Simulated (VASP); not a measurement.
# Br (R-3m) in VASP: further runs

Runs on Br. Level: PBEsol. Tasks: relaxation of cell and atoms, single point.

Everything below comes from runs of VASP 6.6.1. Logs are shortened: lines on timing, memory, paths and dates and some standing lists are left out, and cuts for length are marked.

**1. The cell of the first run**

It takes space group R-3m (No. 166, trigonal). The conventional cell has a = 4.187 Å, b = 4.187 Å, c = 5.425 Å, α = 90.00°, β = 90.00°, γ = 120.00°. Br (site symmetry -3m) has 6 Br at 3.02 Å within 4.0 Å.

**2. Relaxation of cell and atoms, PBEsol**

Input file INCAR:

```
PREC = Accurate
ENCUT = 600
EDIFF = 1E-6
ISMEAR = 0
SIGMA = 0.1
LREAL = False
LASPH = True
NELM = 60
ALGO = Normal
ISIF = 3
LWAVE = False
LCHARG = False
GGA = PS
IBRION = 2
NSW = 100
EDIFFG = -0.01
```

Input file KPOINTS:

```
Automatic mesh
0
Gamma
  18 18 18
```

Input file POSCAR:

```
Br
1.0
    2.0935459286      1.2087093054      1.8081776268
   -2.0935459286      1.2087093054      1.8081776268
    0.0000000000     -2.4174186109      1.8081776268
Br
1
Direct
    0.5000000000      0.5000000000      0.5000000000
```

Potentials or basis: VASP PAW PBE potentials, release 64 (Br).

Started as:

```
$ cat potpaw_PBE.64/Br/POTCAR > POTCAR
$ mpirun -np 1 vasp_std > vasp.out
```

OUTCAR:

```text
PREC = Accurate
   ENCUT = 600
   EDIFF = 1E-6
   ISMEAR = 0
   LREAL = False
   LASPH = True
   NELM = 60
   ISIF = 3
   GGA = PS
   IBRION = 2
   NSW = 100
   EDIFFG = -0.01

 ion  position               nearest neighbor table
   1  0.500  0.500  0.500-

  LATTYP: Found a trigonal (rhomboedric) cell.
 ALAT       =     3.0188439957
 COS(alpha) =     0.0381360670

  Lattice vectors:

 A1 = (   2.0935459286,   1.2087093054,   1.8081776268)
 A2 = (  -2.0935459286,   1.2087093054,   1.8081776268)
 A3 = (   0.0000000000,  -2.4174186109,   1.8081776268)

Analysis of symmetry for initial positions (statically):
=====================================================================
 Subroutine PRICEL returns:
 Original cell was already a primitive cell.

 Routine SETGRP: Setting up the symmetry group for a
 trigonal (rhombohedral) supercell.

 Subroutine GETGRP returns: Found 12 space group operations
 (whereof 12 operations were pure point group operations)
 out of a pool of 12 trial point group operations.

The static configuration has the point symmetry D_3d.

Analysis of symmetry for dynamics (positions and initial velocities):
=====================================================================
 Subroutine PRICEL returns:
 Original cell was already a primitive cell.

 Routine SETGRP: Setting up the symmetry group for a
 trigonal (rhombohedral) supercell.

 Subroutine GETGRP returns: Found 12 space group operations
 (whereof 12 operations were pure point group operations)
 out of a pool of 12 trial point group operations.

The dynamic configuration has the point symmetry D_3d.

 Subroutine INISYM returns: Found 12 space group operations
 (whereof 12 operations are pure point group operations),
 and found     1 'primitive' translations

----------------------------------------------------------------------------------------

                                     Primitive cell

  volume of cell :      27.4534

  direct lattice vectors                    reciprocal lattice vectors
     2.093545929  1.208709305  1.808177627     0.238829248  0.137888131  0.184347670
    -2.093545929  1.208709305  1.808177627    -0.238829248  0.137888131  0.184347670
     0.000000000 -2.417418611  1.808177627     0.000000000 -0.275776261  0.184347670

  length of vectors
     3.018843996  3.018843996  3.018843996     0.331717666  0.331717666  0.331717666

  position of ions in fractional coordinates (direct lattice)
     0.500000000  0.500000000  0.500000000

  ion indices of the primitive-cell ions
   primitive index   ion index
                 1           1

----------------------------------------------------------------------------------------

 KPOINTS: Automatic mesh

Automatic generation of k-mesh.
 Grid dimensions read from file:
 generate k-points for:   18   18   18

 Generating k-lattice:

  Cartesian coordinates                     Fractional coordinates (reciprocal lattice)
     0.013268292  0.007660452  0.010241537     0.055555556  0.000000000  0.000000000
    -0.013268292  0.007660452  0.010241537     0.000000000  0.055555556  0.000000000
     0.000000000 -0.015320903  0.010241537     0.000000000  0.000000000  0.055555556

  Length of vectors
     0.018428759  0.018428759  0.018428759

  Shift w.r.t. Gamma in fractional coordinates (k-lattice)
     0.000000000  0.000000000  0.000000000

 Subroutine IBZKPT returns following result:
 ===========================================

 Found    580 irreducible k-points:

 Following reciprocal coordinates:
            Coordinates               Weight
  0.000000  0.000000  0.000000      1.000000
  0.055556  0.000000  0.000000      6.000000
  0.111111  0.000000  0.000000      6.000000
  0.166667  0.000000 -0.000000      6.000000
  0.222222 -0.000000 -0.000000      6.000000
  0.277778  0.000000  0.000000      6.000000
[... 16 lines left out ...]
 -0.277778  0.055556  0.000000     12.000000
 -0.222222  0.055556  0.000000     12.000000
 [... further k-points ...]
   k-points           NKPTS =    580   k-points in BZ     NKDIM =    580   number of bands    NBANDS=      7
   number of dos      NEDOS =    301   number of ions     NIONS =      1
   total plane-waves  NPLWV =  13824
   dimension x,y,z NGX =    24 NGY =   24 NGZ =   24
   dimension x,y,z NGXF=    48 NGYF=   48 NGZF=   48
   ions per type =               1
   NGX,Y,Z   is equivalent  to a cutoff of  13.22, 13.22, 13.22 a.u.
   NGXF,Y,Z  is equivalent  to a cutoff of  26.43, 26.43, 26.43 a.u.
 SYSTEM =  unknown system
   PREC   = accura    normal or accurate (medium, high low for compatibility)
   ISTART =      0    job   : 0-new  1-cont  2-samecut
   ICHARG =      2    charge: 1-file 2-atom 10-const
   ISPIN  =      1    spin polarized calculation?
   LNONCOLLINEAR =      F non collinear calculations
   LSORBIT =      F    spin-orbit coupling
   LASPH  =      T    aspherical Exc in radial PAW
   ENCUT  =  600.0 eV  44.10 Ry    6.64 a.u.   6.03  6.03  6.03*2*pi/ulx,y,z
   NELM   =     60;   NELMIN=  2; NELMDL= -5     # of ELM steps
   EDIFF  = 0.1E-05   stopping-criterion for ELM
   LREAL  =      F    real-space projection
   EDIFFG = -.1E-01   stopping-criterion for IOM
   NSW    =    100    number of steps for IOM
   IBRION =      2    ionic relax: 0-MD 1-quasi-New 2-CG
   NFREE  =      1    steps in history (QN), initial steepest desc. (CG)
   ISIF   =      3    stress and relaxation
   ISYM   =      2    0-nonsym 1-usesym 2-fastsym
   POTIM  = 0.5000    time-step for ionic-motion
   TEBEG  =    0.0;   TEEND  =   0.0 temperature during run
   PSTRESS=    0.0 pullay stress
   NELECT =       7.0000    total number of electrons
   NUPDOWN=      -1.0000    fix difference up-down
   EMIN   =  10.00;   EMAX   =-10.00  energy-range for DOS
   EFERMI =   0.00;   METHOD = LEGACY
   ISMEAR =     0;   SIGMA  =   0.10  broadening in eV -4-tet -1-fermi 0-gaus
   EFERMI_NEDOS =   21; number of points for ismear=-14 and -15
   IALGO  =     38    algorithm
   IMIX   =      4    mixing-type and parameters
     AMIX     =   0.40;   BMIX     =  1.00
     AMIX_MAG =   1.60;   BMIX_MAG =  1.00
  volume/ion in A,a.u.               =      27.45       185.26
  Fermi-wavevector in a.u.,A,eV,Ry     =   1.038107  1.961737 14.662526  1.077665
  Thomas-Fermi vector in A             =   2.172575
   LORBIT       =      0    0 simple, 1 ext, 2 COOP (PROOUT), +10 PAW based schemes
   GGA     = PS    functional components
   LHFCALC =     F    Hartree Fock is set to
   AEXX    =    0.0000 exact exchange contribution
   IVDW    =     0    specifies the selected vdW correction
   LEPSILON=     F    determine dielectric tensor
   LRPA    =     F    only Hartree local field effects (RPA)
 conjugate gradient relaxation of ions
 non-spin polarized calculation
 Gauss-broadening in eV      SIGMA  =   0.10
  energy-cutoff  :      600.00
  volume of cell :       27.45
 maximum number of plane-waves:       950
   NGX = 13   NGY = 13   NGZ = 13

--------------------------------------- Ionic step        1  -------------------------------------------

 number of electron       6.9999997 magnetization

 Free energy of the ion-electron system (eV)
  ---------------------------------------------------
  ext. energy  EPLUGINS =         0.00000000
  ---------------------------------------------------
  free energy    TOTEN  =        -1.47176587 eV

  energy without entropy =       -1.46648409  energy(sigma->0) =       -1.46912498

------------------------ aborting loop because EDIFF is reached ----------------------------------------

  FORCE on cell =-STRESS in cart. coord.  units (eV):
  Direction    XX          YY          ZZ          XY          YZ          ZX
  --------------------------------------------------------------------------------------
  -------------------------------------------------------------------------------------
  Total        0.0278905      0.0278905     -0.0301596      0.0000000      0.0000000      0.0000000
  in kB        1.6276830      1.6276830     -1.7601078      0.0000000      0.0000000      0.0000000
  external PRESSURE =       0.4984194 kB  Pullay stress =       0.0000000 kB
[... 86 lines left out ...]
  FREE ENERGIE OF THE ION-ELECTRON SYSTEM (eV)
  ---------------------------------------------------
  free  energy   TOTEN  =        -1.4721146991 eV

  energy  without entropy=       -1.4668174023  energy(sigma->0) =       -1.46946605

[... ionic steps 4 to 9 ...]

--------------------------------------- Ionic step       10  -------------------------------------------

 number of electron       6.9999998 magnetization

------------------------ aborting loop because EDIFF is reached ----------------------------------------

  FORCE on cell =-STRESS in cart. coord.  units (eV):
  Direction    XX          YY          ZZ          XY          YZ          ZX
  --------------------------------------------------------------------------------------
  -------------------------------------------------------------------------------------
  Total       -0.0105789     -0.0105789     -0.0052080      0.0000000      0.0000000      0.0000000
  in kB       -0.6145914     -0.6145914     -0.3025637      0.0000000      0.0000000      0.0000000
  external PRESSURE =      -0.5105822 kB  Pullay stress =       0.0000000 kB
[... 55 lines left out ...]
  energy  without entropy=       -1.4676240121  energy(sigma->0) =       -1.47023853

--------------------------------------- Ionic step       12  -------------------------------------------

 number of electron       6.9999998 magnetization

 Free energy of the ion-electron system (eV)
  ---------------------------------------------------
  ext. energy  EPLUGINS =         0.00000000
  ---------------------------------------------------
  free energy    TOTEN  =        -1.47286077 eV

  energy without entropy =       -1.46763884  energy(sigma->0) =       -1.47024981

 E-fermi :   1.7894     XC(G=0):  -9.1337

 val. band max:        1.7612303977   @ k =  -0.2778  -0.3333   0.1111
 cond. band min:       1.7955544216   @ k =  -0.1111   0.1111   0.0000
 fundamental gap:      0.0343240239
 Fermi energy:         1.7893692755

 k-point     1 :       0.0000    0.0000    0.0000
  band No.  band energies     occupation
      1     -14.3415      2.00000
      2       1.6397      1.96576
      3       1.6410      1.96411
      4       1.6410      1.96411
      5       8.1204      0.00000
      6      10.4026      0.00000
      7      10.4026      0.00000
[... 221 lines left out ...]
 k-point    24 :      -0.2222    0.0556    0.0000
  band No.  band energies     occupation
      1     -13.9266      2.00000
      2      -1.0922      2.00000
      3       1.6707      1.90664
      4       1.9441      0.02868
      5       9.5371      0.00000
      6      11.1467      0.00000
      7      13.6030      0.00000

 [... further k-points ...]

------------------------ aborting loop because EDIFF is reached ----------------------------------------

  FORCE on cell =-STRESS in cart. coord.  units (eV):
  Direction    XX          YY          ZZ          XY          YZ          ZX
  --------------------------------------------------------------------------------------
  -------------------------------------------------------------------------------------
  Total       -0.0031808     -0.0031808     -0.0048496      0.0000000      0.0000000      0.0000000
  in kB       -0.1848846     -0.1848846     -0.2818807      0.0000000      0.0000000      0.0000000
  external PRESSURE =      -0.2172166 kB  Pullay stress =       0.0000000 kB
[... 16 lines left out ...]
  FREE ENERGIE OF THE ION-ELECTRON SYSTEM (eV)
  ---------------------------------------------------
  free  energy   TOTEN  =        -1.4728607704 eV

  energy  without entropy=       -1.4676388414  energy(sigma->0) =       -1.47024981

 reached required accuracy - stopping structural energy minimisation
```

Run time: 3.1 min. Hardware: 1 thread of AMD EPYC 9R45 (Zen 5), shared host; peak memory 0.23 GiB.

Results:

```
Free energy                           : -1.4729 eV
Relaxed volume                        : 27.56 Å³/atom
Relaxed cell                          : a = 3.021 Å, b = 3.021 Å, c = 3.021 Å, α = 90.01°, β = 90.01°, γ = 90.01°
Space group after relaxing (to 0.1 Å) : Pm-3m (No. 221)
Energy gained by relaxing             : 1.1 meV/atom
Ionic steps                           : 12
Pressure after relaxing               : 0.0 GPa
Band gap on the k mesh                : zero (an odd number of electrons rules out a gap without spin polarisation)
```

The path:
| step | energy change (eV) | largest force (eV/Å) | pressure (GPa) | volume (Å³) |
| --- | --- | --- | --- | --- |
| 1 | 0.0000 | 0.0000 | 0.05 | 27.45 |
| 2 | -0.0001 | 0.0000 | -0.03 | 27.49 |
| 3 | -0.0003 | 0.0000 | -0.11 | 27.58 |
| 4 | -0.0005 | 0.0000 | -0.34 | 27.76 |
| 5 | -0.0006 | 0.0000 | -0.32 | 27.75 |
| 6 | -0.0007 | 0.0000 | -0.26 | 27.73 |
| 7 | -0.0009 | 0.0000 | -0.17 | 27.68 |
| 8 | -0.0011 | 0.0000 | -0.05 | 27.57 |
| 9 | -0.0011 | 0.0000 | -0.10 | 27.59 |
| 10 | -0.0011 | 0.0000 | -0.05 | 27.58 |
| 11 | -0.0011 | 0.0000 | -0.08 | 27.58 |
| 12 | -0.0011 | 0.0000 | -0.02 | 27.56 |

Final structure:
```yaml
crystal:
  lattice:
    - [2.13623, 1.23335, 1.74365]
    - [-2.13623, 1.23335, 1.74365]
    - [0.00000, -2.46671, 1.74365]
  atoms:
    - { symbol: Br, position: [0.50000, 0.50000, 0.50000] }
```

Caveat: the PAW data sets were made with another functional, which shifts forces and pressure a little; an odd number of electrons without spin polarisation forces a metal; a magnetic or distorted state may lie lower.

(Continued in part 2 of 2.)

The gap in the log of VASP goes by the Fermi energy; the results here count the filled bands.